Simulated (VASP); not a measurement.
# Te2Pt in VASP: notebook

Te2Pt is run at these levels: PBEsol; tasks: single point.

Program: VASP 6.6.1. These are calculated values, not measurements. Logs are shortened: lines on timing, memory, paths and dates and some standing lists are left out, and cuts for length are marked.

### Step 1. The cell of the first run

The cell holds a slab with vacuum, 3 atoms: a = 4.010 Å, b = 4.010 Å, c = 17.601 Å, α = 90.00°, β = 90.00°, γ = 120.00°.

### Step 2. Single point, PBEsol

The input, INCAR:

```
SYSTEM = Te2Pt
  ALGO = Normal
  EDIFF = 1E-6
  ENCUT = 400
  GGA = PS
  GGA_COMPAT = .False.
  ISIF = 2
  ISMEAR = -1
  LASPH = .True.
  LCHARG = .False.
  LREAL = .False.
  LWAVE = .False.
  NBANDS = 18
  NELM = 120
  NELMDL = -8
  PREC = Accurate
  SIGMA = 0.02
```

The input, KPOINTS:

```
k-points
0
Gamma
  10 10 1
  0 0 0
```

The input, POSCAR:

```
Te2Pt
1.0
    4.0100000000      0.0000000000      0.0000000000
   -2.0050000000      3.4727618692      0.0000000000
    0.0000000000      0.0000000000     17.6005000000
Pt Te
1 2
Direct
    0.0000000000      0.0000000000      0.5000000000
    0.6666666700      0.3333333300      0.4261242600
    0.3333333300      0.6666666700      0.5738757400
```

Potentials or basis: VASP PAW PBE potentials, release 64 (Pt, Te).

The run is started by

```console
> cat potpaw_PBE.64/Pt/POTCAR potpaw_PBE.64/Te/POTCAR > POTCAR
> mpirun -np 1 vasp_std > vasp.out
```

OUTCAR:

```text
SYSTEM = Te2Pt
   EDIFF = 1E-6
   ENCUT = 400
   GGA = PS
   ISIF = 2
   ISMEAR = -1
   LASPH = .True.
   LREAL = .False.
   NELM = 120
   NELMDL = -8
   PREC = Accurate

 ion  position               nearest neighbor table
   1  0.000  0.000  0.500-   2 2.66   3 2.66   2 2.66   3 2.66   2 2.66   3 2.66
   2  0.667  0.333  0.426-   1 2.66   1 2.66   1 2.66   3 3.48   3 3.48   3 3.48
   3  0.333  0.667  0.574-   1 2.66   1 2.66   1 2.66   2 3.48   2 3.48   2 3.48

  LATTYP: Found a hexagonal cell.
 ALAT       =     4.0100000000
 C/A-ratio  =     4.3891521197

  Lattice vectors:

 A1 = (   4.0100000000,   0.0000000000,   0.0000000000)
 A2 = (  -2.0050000000,   3.4727618692,   0.0000000000)
 A3 = (   0.0000000000,   0.0000000000,  17.6005000000)

Analysis of symmetry for initial positions (statically):
=====================================================================
 Subroutine PRICEL returns:
 Original cell was already a primitive cell.

 Routine SETGRP: Setting up the symmetry group for a
 hexagonal supercell.

 Subroutine GETGRP returns: Found 12 space group operations
 (whereof 12 operations were pure point group operations)
 out of a pool of 24 trial point group operations.

The static configuration has the point symmetry D_3d.

Analysis of symmetry for dynamics (positions and initial velocities):
=====================================================================
 Subroutine PRICEL returns:
 Original cell was already a primitive cell.

 Routine SETGRP: Setting up the symmetry group for a
 hexagonal supercell.

 Subroutine GETGRP returns: Found 12 space group operations
 (whereof 12 operations were pure point group operations)
 out of a pool of 24 trial point group operations.

The dynamic configuration has the point symmetry D_3d.

 Subroutine INISYM returns: Found 12 space group operations
 (whereof 12 operations are pure point group operations),
 and found     1 'primitive' translations

----------------------------------------------------------------------------------------

                                     Primitive cell

  volume of cell :     245.1006

  direct lattice vectors                    reciprocal lattice vectors
     4.010000000  0.000000000  0.000000000     0.249376559  0.143977623  0.000000000
    -2.005000000  3.472761869  0.000000000     0.000000000  0.287955246  0.000000000
     0.000000000  0.000000000 17.600500000     0.000000000  0.000000000  0.056816568

  length of vectors
[... 72 lines left out ...]
   NELM   =    120;   NELMIN=  2; NELMDL= -8     # of ELM steps
   EDIFF  = 0.1E-05   stopping-criterion for ELM
   LREAL  =      F    real-space projection
   EDIFFG = 0.1E-04   stopping-criterion for IOM
   NSW    =      0    number of steps for IOM
   IBRION =     -1    ionic relax: 0-MD 1-quasi-New 2-CG
   NFREE  =      0    steps in history (QN), initial steepest desc. (CG)
   ISIF   =      2    stress and relaxation
   ISYM   =      2    0-nonsym 1-usesym 2-fastsym
   POTIM  = 0.5000    time-step for ionic-motion
   TEBEG  =    0.0;   TEEND  =   0.0 temperature during run
   PSTRESS=    0.0 pullay stress
   NELECT =      22.0000    total number of electrons
   NUPDOWN=      -1.0000    fix difference up-down
   EMIN   =  10.00;   EMAX   =-10.00  energy-range for DOS
   EFERMI =   0.00;   METHOD = LEGACY
   ISMEAR =    -1;   SIGMA  =   0.02  broadening in eV -4-tet -1-fermi 0-gaus
   EFERMI_NEDOS =   21; number of points for ismear=-14 and -15
   IALGO  =     38    algorithm
   IMIX   =      4    mixing-type and parameters
     AMIX     =   0.40;   BMIX     =  1.00
     AMIX_MAG =   1.60;   BMIX_MAG =  1.00
  volume/ion in A,a.u.               =      81.70       551.34
  Fermi-wavevector in a.u.,A,eV,Ry     =   0.732995  1.385159  7.310158  0.537281
  Thomas-Fermi vector in A             =   1.825595
   LORBIT       =      0    0 simple, 1 ext, 2 COOP (PROOUT), +10 PAW based schemes
   GGA     = PS    functional components
   LHFCALC =     F    Hartree Fock is set to
   AEXX    =    0.0000 exact exchange contribution
   IVDW    =     0    specifies the selected vdW correction
   LEPSILON=     F    determine dielectric tensor
   LRPA    =     F    only Hartree local field effects (RPA)
 non-spin polarized calculation
  energy-cutoff  :      400.00
  volume of cell :      245.10
 maximum number of plane-waves:      4533
 NGX is ok and might be reduce to    28

 number of electron      22.0000003 magnetization

 Free energy of the ion-electron system (eV)
  ---------------------------------------------------
  ext. energy  EPLUGINS =         0.00000000
  ---------------------------------------------------
  free energy    TOTEN  =       -14.93172174 eV

  energy without entropy =      -14.93172174  energy(sigma->0) =      -14.93172174

 E-fermi :  -0.5844     XC(G=0):  -3.9214

 val. band max:       -0.9954515774   @ k =   0.2000   0.0000   0.0000
 cond. band min:      -0.1614878469   @ k =   0.2000   0.0000   0.0000
 fundamental gap:      0.8339637305
 Fermi energy:        -0.5844482909

 k-point     1 :       0.0000    0.0000    0.0000
  band No.  band energies     occupation
      1     -14.2550      2.00000
      2     -11.7933      2.00000
      3      -6.5055      2.00000
      4      -6.5055      2.00000
      5      -6.1604      2.00000
      6      -4.5129      2.00000
[... 271 lines left out ...]
      5      -6.1329      2.00000
      6      -4.8651      2.00000
[... 10 lines left out ...]
     17       6.2900      0.00000
     18       6.5582      0.00000

------------------------ aborting loop because EDIFF is reached ----------------------------------------

  FORCE on cell =-STRESS in cart. coord.  units (eV):
  Direction    XX          YY          ZZ          XY          YZ          ZX
  --------------------------------------------------------------------------------------
  -------------------------------------------------------------------------------------
  Total        0.5841429      0.5841429      1.6584877      0.0000000      0.0000000      0.0000000
  in kB        3.8184344      3.8184344     10.8412272      0.0000000      0.0000000      0.0000000
  external PRESSURE =       6.1593653 kB  Pullay stress =       0.0000000 kB

 VOLUME and BASIS-vectors are now :
 -----------------------------------------------------------------------------
  energy-cutoff  :      400.00
  volume of cell :      245.10
      direct lattice vectors                 reciprocal lattice vectors
     4.010000000  0.000000000  0.000000000     0.249376559  0.143977623  0.000000000
    -2.005000000  3.472761869  0.000000000     0.000000000  0.287955246  0.000000000
     0.000000000  0.000000000 17.600500000     0.000000000  0.000000000  0.056816568

 POSITION                                       TOTAL-FORCE (eV/Angst)
 -----------------------------------------------------------------------------------
      0.00000      0.00000      8.80025        -0.000000      0.000000      0.000000
      2.00500      1.15759      7.50000        -0.000000     -0.000000     -0.644783
     -0.00000      2.31517     10.10050         0.000000      0.000000      0.644783
 -----------------------------------------------------------------------------------
    total drift:                               -0.000000     -0.000000      0.000000

  FREE ENERGIE OF THE ION-ELECTRON SYSTEM (eV)
  ---------------------------------------------------
  free  energy   TOTEN  =       -14.9317217385 eV

  energy  without entropy=      -14.9317217384  energy(sigma->0) =      -14.93172174
```

stdout:

```text
POSCAR found type information on POSCAR PtTe
 POSCAR found :  2 types and       3 ions
 scaLAPACK will be used
 -----------------------------------------------------------------------------
|                                                                             |
|                                                                             |
|     You enforced a specific xc type in the INCAR file but a different       |
|     I HOPE YOU KNOW WHAT YOU ARE DOING!                                     |
|                                                                             |
 -----------------------------------------------------------------------------

 LDA part: xc-table for (Slater+PW92), standard interpolation
 POSCAR, INCAR and KPOINTS ok, starting setup
 FFT: planning ... GRIDC
 FFT: planning ... GRID_SOFT
 FFT: planning ... GRID
 WAVECAR not read
 entering main loop
```

It took 91 s on 1 thread of Intel Xeon 8481C, shared host; peak memory 0.29 GiB.

Results:

| Property | Result |
| --- | --- |
| Free energy | -14.9317 eV |
| Largest force | 0.645 eV/Å |
| Band gap on the k mesh | 0.83 eV |

Forces in eV/Å, atoms in the order of the input:
```
Pt   0.000  0.000  0.000
Te   0.000  0.000 -0.645
Te   0.000  0.000  0.645
```

Levels at points of the mesh, in eV from the valence-band top:
```tsv
k point	band 8	band 9	band 10	band 11	band 12	band 13	band 14	band 15
(0.00, 0.00, 0.00)	-1.75	-0.53	-0.08	-0.08	2.50	2.50	3.88	3.99
(0.50, 0.00, 0.00)	-3.15	-2.54	-2.42	-1.51	1.85	2.33	3.24	5.02
```

Caveat: there is no dipole correction, which matters where the two faces differ; the PAW data sets were made with another functional, which shifts forces and pressure a little; spin-orbit coupling is left out, which moves the levels of the heavy elements.

### Step 3. Single point, PBEsol

The input, INCAR:

```
  ALGO = Normal
  EDIFF = 1E-6
  ENCUT = 400
  GGA = PS
  GGA_COMPAT = F
  ISIF = 2
  ISMEAR = -1
  LASPH = T
  LCHARG = F
  LREAL = F
  LWAVE = F
  NBANDS = 18
  NELM = 120
  NELMDL = -8
  PREC = Accurate
  SIGMA = 0.02
```

The input, KPOINTS:

```
k-points
0
Gamma
  10 10 1
```

POSCAR, as its differences from that of step 2:

```diff
@@ -8,3 +8,3 @@
 Direct
-    0.0000000000      0.0000000000      0.5000000000
+    0.0000000000      0.0000000000      0.5005681657
     0.6666666700      0.3333333300      0.4261242600
```

Potentials or basis: VASP PAW PBE potentials, release 64 (Pt, Te).

The run is started by

```console
> cat potpaw_PBE.64/Pt/POTCAR potpaw_PBE.64/Te/POTCAR > POTCAR
> mpirun -np 1 vasp_std > vasp.out
```

Run time: 98 s. Hardware: 1 thread of Intel Xeon 8481C, shared host; peak memory 0.29 GiB.

Results (log left out):

| Quantity | Value |
| --- | --- |
| Free energy | -14.9310 eV |
| Largest force | 0.717 eV/Å |
| Band gap on the k mesh | 0.83 eV |

Forces on the atoms (eV/Å):
```
Pt   0.000  0.000 -0.143
Te   0.000  0.000 -0.574
Te   0.000  0.000  0.717
```

Levels at points of the mesh, in eV from the valence-band top:
| k point | band 7 | band 8 | band 9 | band 10 | band 11 | band 12 | band 13 | band 14 | band 15 | band 16 |
| --- | --- | --- | --- | --- | --- | --- | --- | --- | --- | --- |
| (0.00, 0.00, 0.00) | -3.52 | -1.75 | -0.53 | -0.08 | -0.08 | 2.50 | 2.50 | 3.88 | 3.99 | 4.92 |
| (0.50, 0.00, 0.00) | -3.24 | -3.15 | -2.54 | -2.42 | -1.51 | 1.85 | 2.33 | 3.24 | 5.02 | 6.20 |

Caveat: there is no dipole correction, which matters where the two faces differ; the PAW data sets were made with another functional, which shifts forces and pressure a little; spin-orbit coupling is left out, which moves the levels of the heavy elements.

### Step 4. Single point, PBEsol

The input, INCAR:

```
SYSTEM = Te2Pt
ALGO = Normal
EDIFF = 1E-6
ENCUT = 400
GGA = PS
GGA_COMPAT = .False.
ISIF = 2
ISMEAR = -1
LASPH = .True.
LCHARG = .False.
LREAL = .False.
LWAVE = .False.
NBANDS = 18
NELM = 120
NELMDL = -8
PREC = Accurate
SIGMA = 0.02
```

The input, KPOINTS:

```
k-points
0
Gamma
  10 10 1
  0 0 0
```

POSCAR, as its differences from that of step 3:

```diff
@@ -8,3 +8,3 @@
 Direct
-    0.0000000000      0.0000000000      0.5005681657
+    0.0000000000      0.0000000000      0.4994318343
     0.6666666700      0.3333333300      0.4261242600
```

The run is started by

```console
> cat potpaw_PBE.64/Pt/POTCAR potpaw_PBE.64/Te/POTCAR > POTCAR
> mpirun -np 1 vasp_std > vasp.out
```

It took 65 s on 1 thread of Intel Xeon 8481C, shared host; peak memory 0.29 GiB.

The run converged. Its results:

```
Free energy            : -14.9310 eV
Largest force          : 0.717 eV/Å
Band gap on the k mesh : 0.83 eV
```

Forces on the atoms (eV/Å):
```
Pt   0.000  0.000  0.143
Te   0.000  0.000 -0.717
Te   0.000  0.000  0.574
```

Levels at points of the mesh, in eV from the valence-band top:
```tsv
k point	band 7	band 8	band 9	band 10	band 11	band 12	band 13	band 14	band 15	band 16
(0.00, 0.00, 0.00)	-3.52	-1.75	-0.53	-0.08	-0.08	2.50	2.50	3.88	3.99	4.92
(0.50, 0.00, 0.00)	-3.24	-3.15	-2.54	-2.42	-1.51	1.85	2.33	3.24	5.02	6.20
```

Caveat: there is no dipole correction, which matters where the two faces differ; the PAW data sets were made with another functional, which shifts forces and pressure a little; spin-orbit coupling is left out, which moves the levels of the heavy elements.
